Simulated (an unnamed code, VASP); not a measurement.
## CsBr: VASP beside the unnamed code

```
CELL_PARAMETERS angstrom
0.00000 3.72568 3.72568
3.72568 0.00000 3.72568
3.72568 3.72568 0.00000
ATOMIC_POSITIONS crystal
Cs 0.00000 0.00000 0.00000
Br 0.50000 0.50000 0.50000
```

Alike in both runs: task single point; functional PBE; k mesh 4 × 4 × 4; occupations gaussian, width 0.1 eV; no spin polarisation.

|  | VASP | unnamed code |
| --- | --- | --- |
| version | VASP 6.6.1 | unnamed code |
| potentials or method | VASP PAW PBE potentials, release 64 (Cs_sv, Br), cutoff 500 eV | scalar-relativistic, plane waves, PAW |
| valence electrons in the cell | 16 | 16 |

|  | VASP | unnamed code | unnamed code less VASP |
| --- | --- | --- | --- |
| gap on the k mesh at the Fermi level (eV) | 4.20 | 4.21 | +0.009 |
| least direct gap on the mesh (eV) | 4.20 | 4.21 | +0.009 |
| pressure (GPa) | -0.2 | -0.2 | -0.02 |

Neither program's run includes spin-orbit coupling.

Run times:

|  | VASP | unnamed code |
| --- | --- | --- |
| wall time | not given | 1.4 s |
| run on | 1 core | 1 thread |
| processor | Intel Xeon Platinum 8488C (Sapphire Rapids) | AMD EPYC 7R43 (Zen 3) |
| launch command | `mpirun -np 1 vasp_std > vasp.out` | `dft run input.yaml --threads 1 --pin off --max-ram 2560MiB --backend cpu --events-out ev --progress --plain --runs-dir out` |

Each time is that of a single run on a shared host, so it is rough. A time includes anything else that the run computed. The unnamed code was a development build.
